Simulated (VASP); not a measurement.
# CuI (F-43m) in VASP: a series of runs, part 2 of 2

VASP 6.6.1. Earlier steps stand in the parts before.

## (4) Single point, PBE-based screened hybrid with 40 % exact exchange

Contents of POSCAR:

```
CuI
1.0
    0.0000000000      3.0120429050      3.0120429050
    3.0120429050      0.0000000000      3.0120429050
    3.0120429050      3.0120429050      0.0000000000
Cu I
1 1
Direct
    0.2500000000      0.2500000000      0.2500000000
    0.0000000000      0.0000000000      0.0000000000
```

Contents of INCAR.step1:

```
SYSTEM = CuI
PREC = Accurate
ENCUT = 520
EDIFF = 1E-5
ISMEAR = 0
SIGMA = 0.01
LREAL = .False.
LASPH = .True.
NELM = 100
ALGO = Normal
ISIF = 2
LWAVE = .True.
GGA = PE
NBANDS = 16
```

Contents of INCAR.step2:

```
SYSTEM = CuI
PREC = Accurate
ENCUT = 520
EDIFF = 1E-7
ISMEAR = 0
SIGMA = 0.01
LREAL = .False.
LASPH = .True.
NELM = 100
ALGO = Normal
ISIF = 2
LWAVE = .False.
LCHARG = .True.
GGA = PE
LHFCALC = .True.
AEXX = 0.4
HFSCREEN = 0.1
PRECFOCK = Normal
LELF = .True.
LVHAR = .True.
ISTART = 1
NBANDS = 16
```

Contents of KPOINTS:

```
regular mesh
0
Gamma
  4 4 4
  0 0 0
```

Potentials or basis: VASP PAW PBE potentials, release 64 (Cu, I).

Started as:

```bash
$ cat potpaw_PBE.64/Cu/POTCAR potpaw_PBE.64/I/POTCAR > POTCAR
$ cp INCAR.step1 INCAR
$ mpirun -np 1 vasp_std > vasp.out
$ cp INCAR.step2 INCAR
$ mpirun -np 1 vasp_std > vasp.out
```

OUTCAR:

```text
SYSTEM = CuI
   PREC = Accurate
   ENCUT = 520
   EDIFF = 1E-7
   ISMEAR = 0
   LREAL = .False.
   LASPH = .True.
   NELM = 100
   ISIF = 2
   GGA = PE
   LHFCALC = .True.
   AEXX = 0.4
   HFSCREEN = 0.1
   PRECFOCK = Normal
   ISTART = 1

 ion  position               nearest neighbor table
   1  0.250  0.250  0.250-   2 2.61   2 2.61   2 2.61   2 2.61
   2  0.000  0.000  0.000-   1 2.61   1 2.61   1 2.61   1 2.61

  LATTYP: Found a face centered cubic cell.
 ALAT       =     6.0240858100

  Lattice vectors:

 A1 = (   0.0000000000,   3.0120429050,   3.0120429050)
 A2 = (   3.0120429050,   0.0000000000,   3.0120429050)
 A3 = (   3.0120429050,   3.0120429050,   0.0000000000)

Analysis of symmetry for initial positions (statically):
=====================================================================
 Subroutine PRICEL returns:
 Original cell was already a primitive cell.

 Routine SETGRP: Setting up the symmetry group for a
 face centered cubic supercell.

[... 153 lines left out ...]
  free energy    TOTEN  =        -7.54483833 eV

  energy without entropy =       -7.54483833  energy(sigma->0) =       -7.54483833

 E-fermi :   2.8701     XC(G=0):  -6.2688

 val. band max:        2.8250353052   @ k =   0.0000   0.0000   0.0000
 cond. band min:       6.8817647394   @ k =   0.0000   0.0000   0.0000
 fundamental gap:      4.0567294342
 Fermi energy:         2.8700694721

 k-point     1 :       0.0000    0.0000    0.0000
  band No.  band energies     occupation
      1     -12.5405      2.00000
      2      -1.6093      2.00000
      3      -1.6093      2.00000
      4      -1.6093      2.00000
      5      -0.2285      2.00000
      6      -0.2285      2.00000
[... 129 lines left out ...]
      3      -2.0669      2.00000
      4      -1.2113      2.00000
      5      -0.3097      2.00000
      6      -0.0854      2.00000
[... 8 lines left out ...]
     15      17.8237      0.00000
     16      18.1027      0.00000

------------------------ aborting loop because EDIFF is reached ----------------------------------------

  FORCE on cell =-STRESS in cart. coord.  units (eV):
  Direction    XX          YY          ZZ          XY          YZ          ZX
  --------------------------------------------------------------------------------------
  -------------------------------------------------------------------------------------
  Total        0.4682809      0.4682809      0.4682809      0.0000000     -0.0000000      0.0000000
  in kB       13.7278821     13.7278821     13.7278821      0.0000000     -0.0000000      0.0000000
  external PRESSURE =      13.7278821 kB  Pullay stress =       0.0000000 kB

 VOLUME and BASIS-vectors are now :
 -----------------------------------------------------------------------------
  energy-cutoff  :      520.00
  volume of cell :       54.65
      direct lattice vectors                 reciprocal lattice vectors
     0.000000000  3.012042905  3.012042905    -0.166000291  0.166000291  0.166000291
     3.012042905  0.000000000  3.012042905     0.166000291 -0.166000291  0.166000291
     3.012042905  3.012042905  0.000000000     0.166000291  0.166000291 -0.166000291

 POSITION                                       TOTAL-FORCE (eV/Angst)
 -----------------------------------------------------------------------------------
      1.50602      1.50602      1.50602         0.000000     -0.000000     -0.000000
      0.00000      0.00000      0.00000        -0.000000      0.000000      0.000000
 -----------------------------------------------------------------------------------
    total drift:                               -0.000148     -0.000106     -0.000089

  FREE ENERGIE OF THE ION-ELECTRON SYSTEM (eV)
  ---------------------------------------------------
  free  energy   TOTEN  =        -7.5448383306 eV

  energy  without entropy=       -7.5448383306  energy(sigma->0) =       -7.54483833
```

OSZICAR.step1:

```text
N       E                     dE             d eps       ncg     rms          rms(c)
DAV:   1     0.898245833286E+02    0.89825E+02   -0.76742E+03   256   0.123E+03
DAV:   2    -0.384277748560E+00   -0.90209E+02   -0.82414E+02   272   0.223E+02
DAV:   3    -0.559633125704E+01   -0.52121E+01   -0.51462E+01   336   0.583E+01
DAV:   4    -0.573941551404E+01   -0.14308E+00   -0.14304E+00   304   0.876E+00
DAV:   5    -0.574761010784E+01   -0.81946E-02   -0.81945E-02   400   0.247E+00    0.513E+00
DAV:   6    -0.566834582367E+01    0.79264E-01   -0.27237E+00   256   0.446E+01    0.343E+00
DAV:   7    -0.552166416207E+01    0.14668E+00   -0.65024E-01   280   0.264E+01    0.169E+00
DAV:   8    -0.552319929305E+01   -0.15351E-02   -0.38093E-02   392   0.273E+00    0.429E-01
DAV:   9    -0.552085001333E+01    0.23493E-02   -0.91672E-03   336   0.283E+00    0.129E-01
DAV:  10    -0.552105850270E+01   -0.20849E-03   -0.64082E-04   312   0.159E-01    0.343E-02
DAV:  11    -0.552106282505E+01   -0.43224E-05   -0.11633E-04   320   0.304E-01    0.279E-02
DAV:  12    -0.552106274724E+01    0.77814E-07   -0.58704E-06   224   0.378E-02
   1 F= -.55210627E+01 E0= -.55210627E+01  d E =-.151370E-36
```

Wall time 12 min (1 thread of Intel Xeon Platinum 8259CL at 2.50GHz (Skylake/Cascade Lake), shared host); peak memory 0.28 GiB.

What came out:

```
Free energy            : -7.5448 eV
Pressure               : 1.4 GPa
Band gap on the k mesh : 4.06 eV
```

Caveat: the k points lie up to 0.45 Å⁻¹ apart; the PAW data sets were made with another functional, which shifts forces and pressure a little; spin-orbit coupling is left out, which moves the levels of the heavy elements.

## (5) Overview

```tsv
level	share of exact exchange	screening parameter	gap on the mesh (eV)	pressure (GPa)
PBE-based screened hybrid with 35 % exact exchange	0.35	0.1 1/Å	3.70	1.3
PBE-based screened hybrid with 40 % exact exchange	0.4	0.2078 1/Å	3.50	1.6
PBE-based screened hybrid with 40 % exact exchange	0.4	0.1 1/Å	4.06	1.4
```

Alike in all rows: task single point; potentials or basis VASP PAW PBE potentials, release 64 (Cu, I); no spin polarisation; cell as given; k mesh 4 × 4 × 4; cutoff (eV) 520; smearing gaussian 0.01 eV.

Caveats: all runs use coarse meshes; the PAW data sets were made with another functional, which shifts forces and pressure a little; spin-orbit coupling is left out, which moves the levels of the heavy elements.

Total energies depend on the potentials used, so only differences within one code and one set of settings carry meaning.
